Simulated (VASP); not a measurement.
Input of a VASP 6.6.1 run:

File INCAR:

```
SYSTEM = Ba2BiSb2
PREC = Accurate
ENCUT = 520
EDIFF = 1E-8
ISMEAR = -1
SIGMA = 0.08
LREAL = .False.
LASPH = .True.
NELM = 60
ALGO = Normal
ISIF = 2
LWAVE = .False.
LCHARG = .False.
GGA = PE
LEFG = .True.
ISYM = 0
NBANDS = 30
```

Contents of KPOINTS:

```
regular mesh
0
Gamma
  5 7 7
  0 0 0
```

The input POSCAR:

```
Ba2BiSb2
1.0
   -2.4013000000      3.8439000000      4.9500000000
    2.4013000000     -3.8439000000      4.9500000000
    2.4013000000      3.8439000000     -4.9500000000
Ba Sb Bi
2 2 1
Direct
    0.7202100000      0.2202100000      0.5000000000
    0.2797900000      0.7797900000      0.5000000000
    0.7016000000      0.5000000000      0.2016000000
    0.2984000000      0.5000000000      0.7984000000
    0.0000000000      0.0000000000      0.0000000000
```

Potentials or basis: VASP PAW PBE potentials, release 64 (Ba_sv, Sb, Bi_d).

The run is started by

```console
$ cat potpaw_PBE.64/Ba_sv/POTCAR potpaw_PBE.64/Sb/POTCAR potpaw_PBE.64/Bi_d/POTCAR > POTCAR
$ mpirun -np 1 vasp_std > vasp.out
```

Predict the pressure.

1.2 GPa.

Predict the largest force.

0.064 eV/Å.

Stress tensor (GPa, compression positive):
```
1.08 0.00 0.00
0.00 0.56 0.00
0.00 0.00 2.09
```

Caveat: without QUAD_EFG the Cq values of the log hold for a quadrupole moment of 1 mb, not for the nuclei.

The VASP run behind this (5 atoms in its input) needed 27 min of wall time on one MPI rank of Intel Xeon 8481C. The host was shared with other jobs.
